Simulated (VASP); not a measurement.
# Ni (P6_3/mmc) in VASP: notebook

Ni is run at these levels: LDA; tasks: single point.

Everything below comes from runs of VASP 6.6.1. Logs are shortened: lines on timing, memory, paths and dates and some standing lists are left out, and cuts for length are marked.

## (1) The cell of the first run

Symmetry: P6_3/mmc, No. 194, hexagonal system. Conventional cell: a = 2.385 Å, b = 2.385 Å, c = 3.919 Å, α = 90.00°, β = 90.00°, γ = 120.00°. Ni (site symmetry -6m2) has 12 Ni at 2.38 to 2.39 Å within 3.2 Å.

This isn't the form of Ni at room conditions, which is fcc.

## (2) Single point, LDA, collinear spin, ferromagnetic start (9.65 Å³/atom)

Input file INCAR:

```
ALGO = Normal
EDIFF = 1E-6
ENCUT = 520
ISIF = 2
ISMEAR = -1
ISPIN = 2
LASPH = True
LCHARG = True
LELF = True
LMAXMIX = 4
LORBIT = 11
LREAL = False
LVHAR = True
LWAVE = False
MAGMOM = 0.629 0.629
NBANDS = 21
NELM = 150
PREC = Accurate
SIGMA = 0.05
```

Input file KPOINTS:

```
k-points
0
Gamma
  17 17 9
```

Input file POSCAR:

```
Ni
1.0
    2.3847167673      0.0000000000      0.0000000000
   -1.1923583836      2.0652253013      0.0000000000
    0.0000000000      0.0000000000      3.9190777377
Ni
2
Direct
    0.3333333333      0.6666666667      0.2500000000
    0.6666666667      0.3333333333      0.7500000000
```

Potentials or basis: VASP PAW LDA potentials, release 64 (Ni).

Run with:

```
$ cat potpaw_LDA.64/Ni/POTCAR > POTCAR
$ mpirun -np 1 vasp_std > vasp.out
```

OUTCAR:

```text
EDIFF = 1E-6
   ENCUT = 520
   ISIF = 2
   ISMEAR = -1
   ISPIN = 2
   LASPH = True
   LORBIT = 11
   LREAL = False
   NELM = 150
   PREC = Accurate

 ion  position               nearest neighbor table
   1  0.333  0.667  0.250-   2 2.39   2 2.39   2 2.39   2 2.39   2 2.39   2 2.39
   2  0.667  0.333  0.750-   1 2.39   1 2.39   1 2.39   1 2.39   1 2.39   1 2.39

  LATTYP: Found a hexagonal cell.
 ALAT       =     2.3847167673
 C/A-ratio  =     1.6434143423

  Lattice vectors:

 A1 = (   2.3847167673,   0.0000000000,   0.0000000000)
 A2 = (  -1.1923583836,   2.0652253013,   0.0000000000)
 A3 = (   0.0000000000,   0.0000000000,   3.9190777377)

Analysis of symmetry for initial positions (statically):
=====================================================================
 Subroutine PRICEL returns:
 Original cell was already a primitive cell.

 Routine SETGRP: Setting up the symmetry group for a
 hexagonal supercell.

 Subroutine GETGRP returns: Found 24 space group operations
 (whereof 12 operations were pure point group operations)
 out of a pool of 24 trial point group operations.

The static configuration has the point symmetry D_3d.
 The point group associated with its full space group is D_6h.

Analysis of symmetry for dynamics (positions and initial velocities):
=====================================================================
 Subroutine PRICEL returns:
 Original cell was already a primitive cell.

 Routine SETGRP: Setting up the symmetry group for a
 hexagonal supercell.

 Subroutine GETGRP returns: Found 24 space group operations
 (whereof 12 operations were pure point group operations)
 out of a pool of 24 trial point group operations.

The dynamic configuration has the point symmetry D_3d.
 The point group associated with its full space group is D_6h.

Analysis of structural, dynamic, and magnetic symmetry:
=====================================================================
 Subroutine PRICEL returns:
 Original cell was already a primitive cell.

 Routine SETGRP: Setting up the symmetry group for a
 hexagonal supercell.

 Subroutine GETGRP returns: Found 24 space group operations
 (whereof 12 operations were pure point group operations)
 out of a pool of 24 trial point group operations.

The overall configuration has the point symmetry D_3d.
 The point group associated with its full space group is D_6h.

 Subroutine INISYM returns: Found 24 space group operations
 (whereof 12 operations are pure point group operations),
 and found     1 'primitive' translations

----------------------------------------------------------------------------------------

                                     Primitive cell

  volume of cell :      19.3014

  direct lattice vectors                    reciprocal lattice vectors
     2.384716767  0.000000000  0.000000000     0.419337010  0.242104336  0.000000000
    -1.192358384  2.065225301  0.000000000     0.000000000  0.484208672  0.000000000
     0.000000000  0.000000000  3.919077738     0.000000000  0.000000000  0.255162073

  length of vectors
     2.384716767  2.384716767  3.919077738     0.484208672  0.484208672  0.255162073

  position of ions in fractional coordinates (direct lattice)
     0.333333333  0.666666667  0.250000000
     0.666666667  0.333333333  0.750000000

  ion indices of the primitive-cell ions
   primitive index   ion index
                 1           1
                 2           2

----------------------------------------------------------------------------------------

 KPOINTS: k-points

Automatic generation of k-mesh.
 Grid dimensions read from file:
 generate k-points for:   17   17    9

 Generating k-lattice:

  Cartesian coordinates                     Fractional coordinates (reciprocal lattice)
     0.024666883  0.014241432  0.000000000     0.058823529  0.000000000  0.000000000
     0.000000000  0.028482863  0.000000000     0.000000000  0.058823529  0.000000000
     0.000000000  0.000000000  0.028351341     0.000000000  0.000000000  0.111111111

  Length of vectors
     0.028482863  0.028482863  0.028351341

  Shift w.r.t. Gamma in fractional coordinates (k-lattice)
     0.000000000  0.000000000  0.000000000

 Subroutine IBZKPT returns following result:
 ===========================================

 Found    165 irreducible k-points:

 Following reciprocal coordinates:
            Coordinates               Weight
  0.000000  0.000000  0.000000      1.000000
  0.058824  0.000000  0.000000      6.000000
  0.117647  0.000000  0.000000      6.000000
  0.176471  0.000000  0.000000      6.000000
  0.235294  0.000000  0.000000      6.000000
  0.294118 -0.000000  0.000000      6.000000
[... 16 lines left out ...]
  0.411765  0.117647  0.000000     12.000000
  0.176471  0.176471  0.000000      6.000000
 [... further k-points ...]
   k-points           NKPTS =    165   k-points in BZ     NKDIM =    165   number of bands    NBANDS=     21
   number of dos      NEDOS =    301   number of ions     NIONS =      2
   total plane-waves  NPLWV =   9720
   dimension x,y,z NGX =    18 NGY =   18 NGZ =   30
   dimension x,y,z NGXF=    36 NGYF=   36 NGZF=   60
   ions per type =               2
   NGX,Y,Z   is equivalent  to a cutoff of  12.55, 12.55, 12.73 a.u.
   NGXF,Y,Z  is equivalent  to a cutoff of  25.10, 25.10, 25.45 a.u.
 SYSTEM =  unknown system
   PREC   = accura    normal or accurate (medium, high low for compatibility)
   ISTART =      0    job   : 0-new  1-cont  2-samecut
   ICHARG =      2    charge: 1-file 2-atom 10-const
   ISPIN  =      2    spin polarized calculation?
   LNONCOLLINEAR =      F non collinear calculations
   LSORBIT =      F    spin-orbit coupling
   LASPH  =      T    aspherical Exc in radial PAW
   ENCUT  =  520.0 eV  38.22 Ry    6.18 a.u.   4.43  4.43  7.29*2*pi/ulx,y,z
   NELM   =    150;   NELMIN=  2; NELMDL= -5     # of ELM steps
   EDIFF  = 0.1E-05   stopping-criterion for ELM
   LREAL  =      F    real-space projection
   EDIFFG = 0.1E-04   stopping-criterion for IOM
   NSW    =      0    number of steps for IOM
   IBRION =     -1    ionic relax: 0-MD 1-quasi-New 2-CG
   NFREE  =      0    steps in history (QN), initial steepest desc. (CG)
   ISIF   =      2    stress and relaxation
   ISYM   =      2    0-nonsym 1-usesym 2-fastsym
   POTIM  = 0.5000    time-step for ionic-motion
   TEBEG  =    0.0;   TEEND  =   0.0 temperature during run
   PSTRESS=    0.0 pullay stress
   NELECT =      20.0000    total number of electrons
   NUPDOWN=      -1.0000    fix difference up-down
   EMIN   =  10.00;   EMAX   =-10.00  energy-range for DOS
   EFERMI =   0.00;   METHOD = LEGACY
   ISMEAR =    -1;   SIGMA  =   0.05  broadening in eV -4-tet -1-fermi 0-gaus
   EFERMI_NEDOS =   21; number of points for ismear=-14 and -15
   IALGO  =     38    algorithm
   IMIX   =      4    mixing-type and parameters
     AMIX     =   0.40;   BMIX     =  1.00
     AMIX_MAG =   1.60;   BMIX_MAG =  1.00
  volume/ion in A,a.u.               =       9.65        65.13
  Fermi-wavevector in a.u.,A,eV,Ry     =   1.656617  3.130552 37.339557  2.744380
  Thomas-Fermi vector in A             =   2.744511
   LORBIT       =     11    0 simple, 1 ext, 2 COOP (PROOUT), +10 PAW based schemes
   GGA     = CA    functional components
   LHFCALC =     F    Hartree Fock is set to
   AEXX    =    0.0000 exact exchange contribution
   IVDW    =     0    specifies the selected vdW correction
   LEPSILON=     F    determine dielectric tensor
   LRPA    =     F    only Hartree local field effects (RPA)
 spin polarized calculation
  energy-cutoff  :      520.00
  volume of cell :       19.30
 maximum number of plane-waves:       549
 NGX is ok and might be reduce to    18

 number of electron      20.0000001 magnetization       1.1366963

 Free energy of the ion-electron system (eV)
  ---------------------------------------------------
  ext. energy  EPLUGINS =         0.00000000
  ---------------------------------------------------
  free energy    TOTEN  =       -13.09538983 eV

  energy without entropy =      -13.06302876  energy(sigma->0) =      -13.07920930

 E-fermi :  10.8718     XC(G=0): -14.3366

 val. band max:       10.8695049101   @ k =   0.2941   0.1176   0.4444
 cond. band min:      10.8717943004   @ k =   0.4118   0.1176   0.3333
 fundamental gap:      0.0022893903
 Fermi energy:        10.8717869833

 spin component 1

 k-point     1 :       0.0000    0.0000    0.0000
  band No.  band energies     occupation
      1       1.0024      1.00000
      2       5.3670      1.00000
      3       8.1715      1.00000
      4       8.2918      1.00000
      5       8.2918      1.00000
      6       8.6167      1.00000
[... 13 lines left out ...]
     20      38.9319      0.00000
     21      43.7462      0.00000
[... 529 lines left out ...]
 k-point    24 :       0.1765    0.1765    0.0000
  band No.  band energies     occupation
      1       4.1626      1.00000
      2       6.6818      1.00000
      3       6.8826      1.00000
      4       7.0873      1.00000
      5       8.1879      1.00000
      6       8.2888      1.00000
[... 13 lines left out ...]
     20      40.9436      0.00000
     21      42.4045      0.00000

 [... further k-points ...]

 spin component 2

 k-point     1 :       0.0000    0.0000    0.0000
  band No.  band energies     occupation
      1       1.0520      1.00000
      2       5.7094      1.00000
      3       8.7286      1.00000
      4       8.8374      1.00000
      5       8.8374      1.00000
      6       9.1781      1.00000
[... 13 lines left out ...]
     20      39.0712      0.00000
     21      43.7776      0.00000
[... 529 lines left out ...]
 k-point    24 :       0.1765    0.1765    0.0000
  band No.  band energies     occupation
      1       4.2422      1.00000
      2       7.1059      1.00000
      3       7.2701      1.00000
      4       7.5524      1.00000
      5       8.7040      1.00000
      6       8.8062      1.00000
[... 13 lines left out ...]
     20      41.0575      0.00000
     21      42.4455      0.00000

 [... further k-points ...]
[... 5 lines left out ...]
  --------------------------------------------------------------------------------------
  -------------------------------------------------------------------------------------
  Total        1.3856996      1.3856996      1.3253285      0.0000000      0.0000000      0.0000000
  in kB      115.0248209    115.0248209    110.0135048      0.0000000      0.0000000      0.0000000
  external PRESSURE =     113.3543822 kB  Pullay stress =       0.0000000 kB

 VOLUME and BASIS-vectors are now :
 -----------------------------------------------------------------------------
  energy-cutoff  :      520.00
  volume of cell :       19.30
      direct lattice vectors                 reciprocal lattice vectors
     2.384716767  0.000000000  0.000000000     0.419337010  0.242104336  0.000000000
    -1.192358384  2.065225301  0.000000000     0.000000000  0.484208672  0.000000000
     0.000000000  0.000000000  3.919077738     0.000000000  0.000000000  0.255162073

 POSITION                                       TOTAL-FORCE (eV/Angst)
 -----------------------------------------------------------------------------------
     -0.00000      1.37682      0.97977        -0.000000     -0.000000      0.000000
      1.19236      0.68841      2.93931         0.000000      0.000000      0.000000
 -----------------------------------------------------------------------------------
    total drift:                               -0.000000      0.000000     -0.000000

  FREE ENERGIE OF THE ION-ELECTRON SYSTEM (eV)
  ---------------------------------------------------
  free  energy   TOTEN  =       -13.0953898272 eV

  energy  without entropy=      -13.0630287639  energy(sigma->0) =      -13.07920930

 total charge

# of ion       s       p       d       tot
------------------------------------------
    1        0.553   0.612   8.396   9.560
    2        0.553   0.612   8.396   9.560
--------------------------------------------------
tot          1.105   1.223  16.792  19.120

 magnetization (x)

# of ion       s       p       d       tot
------------------------------------------
    1       -0.004  -0.018   0.588   0.566
    2       -0.004  -0.018   0.588   0.566
--------------------------------------------------
tot         -0.008  -0.037   1.176   1.131
```

It took 66 s on 1 thread of AMD EPYC 9R45 (Zen 5), shared host; peak memory 0.17 GiB.

What came out:

```yaml
Free_energy: -13.0954 eV
Pressure: 11.3 GPa
Net_moment: 1.14 μB per cell
Site_moments: Ni +0.57 μB
Valence_electrons_inside_the_program's_atomic_spheres: Ni 9.56
```

Caveat: the cell stands under pressure.

## (3) Single point, LDA, collinear spin, ferromagnetic start (10.05 Å³/atom)

This run uses another cell than the first one, of 10.05 Å³/atom.

Input file INCAR:

```
SYSTEM = Ni
ALGO     = Normal         ! electronic algorithm
EDIFF    = 1E-6           ! SCF threshold, eV
ENCUT    = 520            ! plane-wave cutoff, eV
GGA      = CA             ! functional
ISIF     = 2              ! what is computed and relaxed
ISMEAR   = -1             ! smearing method
ISPIN    = 2              ! spin polarisation
LASPH    = .TRUE.         ! aspherical terms in the spheres
LCHARG   = .TRUE.         ! write CHGCAR
LELF     = .TRUE.         ! ELF
LMAXMIX  = 4              ! l up to which the mixer works
LORBIT   = 11             ! projections on sites
LREAL    = .FALSE.        ! projectors in reciprocal space
LVHAR    = .TRUE.       
LWAVE    = .FALSE.        ! write WAVECAR
MAGMOM   = 0.629 0.629    ! initial moments
NBANDS   = 21             ! bands
NELM     = 150            ! most SCF steps
PREC     = Accurate       ! precision mode
SIGMA    = 0.05           ! smearing width, eV
```

Input file KPOINTS:

```
k-points
0
G
  17 17 9
  0 0 0
```

Input file POSCAR:

```
Ni
1.0
    2.4173881801      0.0000000000      0.0000000000
   -1.2086940901      2.0935195748      0.0000000000
    0.0000000000      0.0000000000      3.9727704062
Ni
2
Direct
    0.3333333333      0.6666666667      0.2500000000
    0.6666666667      0.3333333333      0.7500000000
```

Potentials or basis: VASP PAW LDA potentials, release 64 (Ni).

Run with:

```
$ cat potpaw_LDA.64/Ni/POTCAR > POTCAR
$ mpirun -np 1 vasp_std > vasp.out
```

Wall time 60 s (1 thread of AMD EPYC 9R45 (Zen 5), shared host); peak memory 0.17 GiB.

Results (log left out):

* Free energy: -13.1231 eV
* Pressure: 0.0 GPa
* Net moment: 1.17 μB per cell
* Site moments: Ni +0.58 μB
* Valence electrons inside the program's atomic spheres: Ni 9.47

Stress tensor (GPa, compression positive):
```
 0.18  0.00  0.00
 0.00  0.18  0.00
 0.00  0.00 -0.37
```

Levels at points of the mesh, in eV from the Fermi level:
Spin up:
```tsv
k point	band 9	band 10	band 11	band 12	band 13	band 14
(0.00, 0.00, 0.00)	-1.70	-0.63	-0.63	-0.49	6.20	23.40
```
Spin down:
```
           k point  band 7  band 8  band 9  band 10  band 11  band 12  band 13  band 14
(0.00, 0.00, 0.00)   -1.59   -1.12   -1.12    -0.46    -0.02    -0.02     6.57    23.39
```

(Part 1 of 2 ends here.)
